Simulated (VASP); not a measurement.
# NiSO in VASP: notebook, part 2 of 2

VASP 6.6.1. The steps go on from the part before.

## 3. Relaxation of cell and atoms, PBEsol

This run uses another cell than the first one.

The input, INCAR:

```
ALGO = Normal
DIPOL = 0.5 0.5 0.313
EDIFF = 1E-7
EDIFFG = -0.005
ENCUT = 700
GGA = PS
GGA_COMPAT = False
IBRION = 2
IDIPOL = 3
ISIF = 3
ISMEAR = -1
LASPH = True
LATTICE_CONSTRAINTS = .TRUE. .TRUE. .FALSE.
LCHARG = False
LDIPOL = True
LREAL = False
LWAVE = False
NELM = 120
NELMDL = -8
NELMIN = 4
NSW = 80
PREC = Accurate
SIGMA = 0.02
```

The input, KPOINTS:

```
k-points
0
Gamma
  12 12 1
```

The input, POSCAR:

```
NiSO
1.0
    3.0900850705      0.0000000000      0.0000000000
   -1.5450425353      2.6760921709      0.0000000000
    0.0000000000      0.0000000000     28.7292417592
Ni O S
1 1 1
Direct
    0.0000000000      0.0000000000      0.3172237342
    0.3333333333      0.6666666667      0.3483902844
    0.6666666667      0.3333333333      0.2741949825
```

Potentials or basis: VASP PAW PBE potentials, release 64 (Ni, O, S).

The run is started by

```console
> cat potpaw_PBE.64/Ni/POTCAR potpaw_PBE.64/O/POTCAR potpaw_PBE.64/S/POTCAR > POTCAR
> mpirun -np 1 vasp_std > vasp.out
```

OUTCAR:

```text
EDIFF = 1E-7
   EDIFFG = -0.005
   ENCUT = 700
   GGA = PS
   IBRION = 2
   ISIF = 3
   ISMEAR = -1
   LASPH = True
   LREAL = False
   NELM = 120
   NELMDL = -8
   NELMIN = 4
   NSW = 80
   PREC = Accurate

 ion  position               nearest neighbor table
   1  0.000  0.000  0.317-   2 2.00   2 2.00   2 2.00   3 2.17   3 2.17   3 2.17
   2  0.333  0.667  0.348-   1 2.00   1 2.00   1 2.00
   3  0.667  0.333  0.274-   1 2.17   1 2.17   1 2.17

  LATTYP: Found a hexagonal cell.
 ALAT       =     3.0900850705
 C/A-ratio  =     9.2972332812

  Lattice vectors:

 A1 = (   3.0900850705,   0.0000000000,   0.0000000000)
 A2 = (  -1.5450425353,   2.6760921709,   0.0000000000)
[... 384 lines left out ...]
      4      -9.5545      2.00000
      5      -9.5545      2.00000
      6      -7.0856      2.00000
      7      -7.0856      2.00000
      8      -6.5515      2.00000
      9      -5.1271      2.00000
     10      -5.0033      2.00000
     11      -5.0033      2.00000
     12      -2.3179      0.00000
     13      -2.3179      0.00000
     14       0.1649      0.00000
[... 313 lines left out ...]
      4     -10.4024      2.00000
      5      -9.4794      2.00000
      6      -8.2017      2.00000
      7      -7.8289      2.00000
      8      -7.6796      2.00000
      9      -6.4061      2.00000
     10      -6.1146      2.00000
     11      -5.5490      2.00000
     12      -4.5176      0.00347
     13      -2.8762      0.00000
     14       3.2966      0.00000
     15       3.9796      0.00000

------------------------ aborting loop because EDIFF is reached ----------------------------------------

 vacuum level on the upper side and lower side of the slab       (xc-potential included)         1.181        -1.283

  FORCE on cell =-STRESS in cart. coord.  units (eV):
  Direction    XX          YY          ZZ          XY          YZ          ZX
  --------------------------------------------------------------------------------------
  -------------------------------------------------------------------------------------
  Total        0.0000926      0.0000926     -0.0348383     -0.0000000      0.0000000      0.0000000
  in kB        0.0006428      0.0006428     -0.2419102     -0.0000000      0.0000000      0.0000000
  external PRESSURE =      -0.0802082 kB  Pullay stress =       0.0000000 kB
[... 18 lines left out ...]
  FREE ENERGIE OF THE ION-ELECTRON SYSTEM (eV)
  ---------------------------------------------------
  free  energy   TOTEN  =       -16.7810897970 eV

  energy  without entropy=      -16.7810731393  energy(sigma->0) =      -16.78108147

 reached required accuracy - stopping structural energy minimisation

 vacuum level on the upper side and lower side of the slab         3.160         0.656
```

OSZICAR:

```text
N       E                     dE             d eps       ncg     rms          rms(c)
DAV:   1     0.198166872460E+03    0.19817E+03   -0.90065E+03   570   0.138E+03
DAV:   2     0.159795802435E+02   -0.18219E+03   -0.17117E+03   773   0.268E+02
DAV:   3    -0.210017970425E+02   -0.36981E+02   -0.35628E+02   767   0.132E+02
[... 183 lines left out ...]
DAV:   3    -0.167810915023E+02    0.28141E-04   -0.10148E-04   654   0.317E-01    0.141E-02
DAV:   4    -0.167810910263E+02    0.47596E-06   -0.28103E-05   768   0.706E-02    0.991E-03
DAV:   5    -0.167810896440E+02    0.13823E-05   -0.13120E-05   790   0.270E-02    0.275E-03
DAV:   6    -0.167810897582E+02   -0.11420E-06   -0.90560E-07   654   0.869E-03    0.126E-03
DAV:   7    -0.167810897970E+02   -0.38740E-07   -0.11983E-07   572   0.355E-03
  16 F= -.16781090E+02 E0= -.16781081E+02  d E =-.201532E-06
```

CONTCAR:

```text
NiSO
   1.00000000000000
     3.0452944016976380    0.0000000000008354    0.0000000000000000
    -1.5226472008973704    2.6373023138645912    0.0000000000000000
     0.0000000000000000    0.0000000000000000   28.7292417592000007
  Ni              O               S
     1     1     1
Direct
     0.0000000000000000    0.0000000000000000    0.3172542182771391
     0.3333333332999970    0.6666666667000030    0.3480727088741564
     0.6666666667000030    0.3333333332999970    0.2744820739486996

  0.00000000E+00  0.00000000E+00  0.00000000E+00
  0.00000000E+00  0.00000000E+00  0.00000000E+00
  0.00000000E+00  0.00000000E+00  0.00000000E+00
```

Wall time 15 min (1 thread of Intel Xeon 6975P-C (Granite Rapids), shared host); peak memory 0.57 GiB.

What came out:

| Quantity | Value |
| --- | --- |
| Free energy | -16.7811 eV |
| Relaxed cell | a = 3.045 Å, b = 3.045 Å, c = 28.729 Å, α = 90.00°, β = 90.00°, γ = 120.00° |
| Space group after relaxing (to 0.1 Å) | P3m1 (No. 156) |
| Energy gained by relaxing | 8.8 meV/atom |
| Ionic steps | 16 |
| Largest force after relaxing | 0.003 eV/Å |
| Band gap on the k mesh | 0.30 eV (least direct gap 0.92 eV) |

Forces in eV/Å, atoms in the order of the input:
```
Ni   0.000  0.000 -0.003
O    0.000  0.000  0.002
S    0.000  0.000  0.001
```

Step by step:
```
step  energy change (eV)  largest force (eV/Å)  pressure (GPa)  volume (Å³)
   1              0.0000                0.4691           -0.91       237.57
   2             -0.0062                0.5410            0.86       225.97
   3             -0.0262                0.0820           -0.01       231.25
   4             -0.0261                0.0856            0.00       231.12
   5             -0.0263                0.0365            0.01       230.94
   6             -0.0263                0.0213            0.01       230.98
   7             -0.0264                0.0070           -0.02       231.05
   8             -0.0264                0.0064           -0.02       231.06
   9             -0.0264                0.0030           -0.02       230.93
  10             -0.0264                0.0119           -0.01       230.70
  11             -0.0264                0.0101           -0.01       230.74
  12             -0.0264                0.0063           -0.01       230.83
  13             -0.0264                0.0074           -0.01       230.81
  14             -0.0264                0.0089           -0.01       230.78
  15             -0.0264                0.0081           -0.01       230.79
  16             -0.0264                0.0031           -0.01       230.73
```

Final structure:
```yaml
crystal:
  lattice:
    - [3.04529, 0.00000, 0.00000]
    - [-1.52265, 2.63730, 0.00000]
    - [0.00000, 0.00000, 28.72924]
  atoms:
    - { symbol: Ni, position: [0.00000, 0.00000, 0.31725] }
    - { symbol: O, position: [0.33333, 0.66667, 0.34807] }
    - { symbol: S, position: [0.66667, 0.33333, 0.27448] }
```

Caveat: the relaxation moved the vacuum too, so the length across it says nothing of the material; the PAW data sets were made with another functional, which shifts forces and pressure a little; the run has no spin polarisation.

## 4. Relaxation of cell and atoms, LDA

This run uses another cell than the first one.

The input, INCAR:

```
SYSTEM = NiSO
PREC = Accurate
ENCUT = 700
EDIFF = 1E-7
ISMEAR = -1
SIGMA = 0.02
LREAL = .FALSE.
LASPH = .TRUE.
NELM = 120
ALGO = Normal
ISIF = 3
LWAVE = .FALSE.
LCHARG = .FALSE.
LDIPOL = .TRUE.
IDIPOL = 3
DIPOL = 0.5 0.5 0.313
GGA = CA
IBRION = 2
NSW = 80
EDIFFG = -0.005
GGA_COMPAT = .FALSE.
NELMIN = 4
NELMDL = -8
LATTICE_CONSTRAINTS = .TRUE. .TRUE. .FALSE.
```

The input, KPOINTS:

```
Automatic mesh
0
G
  12 12 1
  0 0 0
```

POSCAR is that of step 3.

Potentials or basis: VASP PAW LDA potentials, release 64 (Ni, O, S).

The run is started by

```console
> cat potpaw_LDA.64/Ni/POTCAR potpaw_LDA.64/O/POTCAR potpaw_LDA.64/S/POTCAR > POTCAR
> mpirun -np 1 vasp_std > vasp.out
```

OUTCAR:

```text
SYSTEM = NiSO
   PREC = Accurate
   ENCUT = 700
   EDIFF = 1E-7
   ISMEAR = -1
   LREAL = .FALSE.
   LASPH = .TRUE.
   NELM = 120
   ISIF = 3
   GGA = CA
   IBRION = 2
   NSW = 80
   EDIFFG = -0.005
   NELMIN = 4
   NELMDL = -8

 ion  position               nearest neighbor table
   1  0.000  0.000  0.317-   2 2.00   2 2.00   2 2.00   3 2.17   3 2.17   3 2.17
   2  0.333  0.667  0.348-   1 2.00   1 2.00   1 2.00
   3  0.667  0.333  0.274-   1 2.17   1 2.17   1 2.17

  LATTYP: Found a hexagonal cell.
 ALAT       =     3.0900850705
 C/A-ratio  =     9.2972332812

  Lattice vectors:

 A1 = (   3.0900850705,   0.0000000000,   0.0000000000)
 A2 = (  -1.5450425353,   2.6760921709,   0.0000000000)
 A3 = (   0.0000000000,   0.0000000000,  28.7292417592)

Analysis of symmetry for initial positions (statically):
=====================================================================
 Subroutine PRICEL returns:
 Original cell was already a primitive cell.

 Routine SETGRP: Setting up the symmetry group for a
 hexagonal supercell.

 Subroutine GETGRP returns: Found  6 space group operations
 (whereof  6 operations were pure point group operations)
 out of a pool of 24 trial point group operations.

The static configuration has the point symmetry C_3v.

Analysis of symmetry for dynamics (positions and initial velocities):
=====================================================================
 Subroutine PRICEL returns:
 Original cell was already a primitive cell.

 Routine SETGRP: Setting up the symmetry group for a
 hexagonal supercell.

 Subroutine GETGRP returns: Found  6 space group operations
 (whereof  6 operations were pure point group operations)
 out of a pool of 24 trial point group operations.

The dynamic configuration has the point symmetry C_3v.

 Subroutine INISYM returns: Found  6 space group operations
 (whereof  6 operations are pure point group operations),
[... 137 lines left out ...]
  ext. energy  EPLUGINS =         0.00000000
  ---------------------------------------------------
  free energy    TOTEN  =       -17.85864711 eV

  energy without entropy =      -17.85862861  energy(sigma->0) =      -17.85863786

------------------------ aborting loop because EDIFF is reached ----------------------------------------

  FORCE on cell =-STRESS in cart. coord.  units (eV):
  Direction    XX          YY          ZZ          XY          YZ          ZX
  --------------------------------------------------------------------------------------
  -------------------------------------------------------------------------------------
  Total       -2.7006035     -2.7006035     -1.7672714      0.0000000      0.0000000     -0.0000000
  in kB      -18.2127593    -18.2127593    -11.9184056      0.0000000      0.0000000     -0.0000000
  external PRESSURE =     -16.1146414 kB  Pullay stress =       0.0000000 kB
[... 246 lines left out ...]
--------------------------------------- Ionic step        8  -------------------------------------------

 number of electron      21.9999998 magnetization

 dipolmoment           0.000000      0.000000      0.114345 electrons x Angstroem

 Free energy of the ion-electron system (eV)
  ---------------------------------------------------
  ext. energy  EPLUGINS =         0.00000000
  ---------------------------------------------------
  free energy    TOTEN  =       -17.94193078 eV

  energy without entropy =      -17.94187427  energy(sigma->0) =      -17.94190252

 E-fermi :  -4.8275     XC(G=0):  -2.2512

 val. band max:       -4.9675786643   @ k =   0.1667   0.0833   0.0000
 cond. band min:      -4.7286222877   @ k =   0.3333   0.3333   0.0000
 fundamental gap:      0.2389563765
 Fermi energy:        -4.8274939989

 k-point     1 :       0.0000    0.0000    0.0000
  band No.  band energies     occupation
      1     -22.7804      2.00000
      2     -19.2856      2.00000
      3     -10.4149      2.00000
      4      -9.9382      2.00000
      5      -9.9382      2.00000
      6      -7.3458      2.00000
      7      -7.3458      2.00000
      8      -6.7999      2.00000
      9      -5.2978      2.00000
     10      -5.1684      2.00000
     11      -5.1684      2.00000
     12      -2.4003      0.00000
     13      -2.4003      0.00000
     14       0.0074      0.00000
[... 313 lines left out ...]
      4     -10.7159      2.00000
      5      -9.8410      2.00000
      6      -8.4621      2.00000
      7      -8.1264      2.00000
      8      -7.9331      2.00000
      9      -6.6153      2.00000
     10      -6.3122      2.00000
     11      -5.7117      2.00000
     12      -4.7286      0.01416
     13      -2.9799      0.00000
     14       3.0865      0.00000
     15       3.7832      0.00000

------------------------ aborting loop because EDIFF is reached ----------------------------------------

 vacuum level on the upper side and lower side of the slab       (xc-potential included)         1.283        -1.298

  FORCE on cell =-STRESS in cart. coord.  units (eV):
  Direction    XX          YY          ZZ          XY          YZ          ZX
  --------------------------------------------------------------------------------------
  -------------------------------------------------------------------------------------
  Total       -0.0014735     -0.0014735     -0.0366206      0.0000000     -0.0000000      0.0000000
  in kB       -0.0104169     -0.0104169     -0.2588923      0.0000000     -0.0000000      0.0000000
  external PRESSURE =      -0.0932420 kB  Pullay stress =       0.0000000 kB
[... 18 lines left out ...]
  FREE ENERGIE OF THE ION-ELECTRON SYSTEM (eV)
  ---------------------------------------------------
  free  energy   TOTEN  =       -17.9419307752 eV

  energy  without entropy=      -17.9418742686  energy(sigma->0) =      -17.94190252

 reached required accuracy - stopping structural energy minimisation

 vacuum level on the upper side and lower side of the slab         3.312         0.689
```

OSZICAR:

```text
N       E                     dE             d eps       ncg     rms          rms(c)
DAV:   1     0.197974092909E+03    0.19797E+03   -0.90284E+03   570   0.138E+03
DAV:   2     0.145275097796E+02   -0.18345E+03   -0.17239E+03   773   0.270E+02
DAV:   3    -0.221205679988E+02   -0.36648E+02   -0.35302E+02   776   0.132E+02
[... 125 lines left out ...]
DAV:   2    -0.179419552078E+02   -0.13974E-04   -0.15433E-04   675   0.366E-01    0.442E-02
DAV:   3    -0.179419324055E+02    0.22802E-04   -0.81315E-05   640   0.291E-01    0.129E-02
DAV:   4    -0.179419321238E+02    0.28167E-06   -0.22115E-05   752   0.652E-02    0.891E-03
DAV:   5    -0.179419307086E+02    0.14153E-05   -0.11423E-05   812   0.254E-02    0.224E-03
DAV:   6    -0.179419307752E+02   -0.66645E-07   -0.60532E-07   661   0.717E-03
   8 F= -.17941931E+02 E0= -.17941903E+02  d E =-.137296E-04
```

It took 11 min on 1 thread of Intel Xeon 6975P-C (Granite Rapids), shared host; peak memory 0.43 GiB.

Results:

- Free energy: -17.9419 eV
- Relaxed cell: a = 3.018 Å, b = 3.018 Å, c = 28.729 Å, α = 90.00°, β = 90.00°, γ = 120.00°
- Space group after relaxing (to 0.1 Å): P3m1 (No. 156)
- Energy gained by relaxing: 27.8 meV/atom
- Ionic steps: 8
- Largest force after relaxing: 0.004 eV/Å
- Band gap on the k mesh: 0.24 eV (least direct gap 0.90 eV)

Forces on the atoms (eV/Å):
```
Ni   0.000  0.000  0.000
O    0.000  0.000 -0.003
S    0.000  0.000  0.004
```

Step by step:
```tsv
step	energy change (eV)	largest force (eV/Å)	pressure (GPa)	volume (Å³)
1	0.0000	0.8453	-1.61	237.57
2	-0.0096	1.0491	1.82	217.39
3	-0.0827	0.1586	-0.03	226.76
4	-0.0827	0.1639	0.01	226.55
5	-0.0832	0.0674	0.01	226.46
6	-0.0833	0.0097	0.01	226.49
7	-0.0833	0.0082	-0.02	226.68
8	-0.0833	0.0036	-0.01	226.63
```

Final structure:
```
Ni O S
1.0
     3.01808    0.00000    0.00000
    -1.50904    2.61374    0.00000
     0.00000    0.00000   28.72924
Ni O S
1 1 1
Cartesian
  0.0000 0.0000 9.1165
  0.0000 1.7425 9.9861
  1.5090 0.8712 7.8974
```

Caveat: the relaxation moved the vacuum too, so the length across it says nothing of the material; the run has no spin polarisation. Spin polarisation is off, so any magnetic state and its effect on volume and gap are missing.

## 5. The runs side by side

| level | potentials or basis | cell | gap on the mesh (eV) | relaxed volume (Å³/atom) |
| --- | --- | --- | --- | --- |
| PBE | VASP PAW PBE potentials, release 64 (Ni, O, S) | relaxed from a = 3.033, b = 3.033, c = 18.000 Å, angles 90.0, 90.0, 120.0°, 3 atoms, atomic positions A | 0.37 | 49.63 |
| PBEsol | VASP PAW PBE potentials, release 64 (Ni, O, S) | relaxed from a = 3.090, b = 3.090, c = 28.729 Å, angles 90.0, 90.0, 120.0°, 3 atoms, atomic positions B | 0.30 | 76.91 |
| LDA | VASP PAW LDA potentials, release 64 (Ni, O, S) | relaxed from a = 3.090, b = 3.090, c = 28.729 Å, angles 90.0, 90.0, 120.0°, 3 atoms, atomic positions B | 0.24 | 75.54 |

Alike in all rows: task relaxation of cell and atoms; no spin polarisation; k mesh 12 × 12 × 1; cutoff (eV) 700; smearing fermi-dirac 0.02 eV.

Caveats: the relaxation moved the vacuum too, so the length across it says nothing of the material; the run has no spin polarisation; the PAW data sets were made with another functional, which shifts forces and pressure a little (at least some runs).

Absolute energies hang on the potentials; compare differences alone.
